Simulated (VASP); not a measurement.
## BAs: single point with PBEsol+D4

BAs, a slab with vacuum:

```
B As
1.0
     3.24991    0.00000    0.00000
    -1.62496    2.81451    0.00000
     0.00000    0.00000   21.56000
B As
1 1
Direct
  0.33333 0.66667 0.65465
  0.00000 0.00000 0.65063
```

- Program: VASP 6.6.1
- Task: single point
- Functional: PBEsol
- Dispersion: D4
- Potentials or basis: VASP PAW PBE potentials, release 64 (B, As)
- Cutoff: 420 eV
- k mesh: 12 × 12 × 1
- Occupations: gaussian, width 0.04 eV
- Spin: no spin polarisation
- Dipole correction: yes
- Further INCAR settings: ALGO = Normal; EDIFF = 1e-06; NBANDS = 11; NELMDL = -8

```yaml
Largest_force: 0.061 eV/Å
Band_gap_on_the_k_mesh: 0.67 eV
Dispersion_energy_per_atom: -0.081 eV
```

Forces on the atoms (eV/Å):
```
B    0.000  0.000 -0.061
As   0.000  0.000  0.061
```

Levels at points of the mesh, in eV from the valence-band top:
```
           k point  band 2  band 3  band 4  band 5  band 6  band 7
(0.00, 0.00, 0.00)   -4.46   -1.35   -1.35    3.49    4.60    4.87
(0.50, 0.00, 0.00)   -8.64   -3.71   -1.21    1.37    2.98    7.69
```

It took 54 s on 1 thread of AMD EPYC 7R13 Processor (Zen 3), with other jobs on the host, peak memory 0.23 GiB.

Caveat: semilocal functionals underestimate gaps, and a narrow one can read as zero; the PAW data sets were made with another functional, which shifts forces and pressure a little.
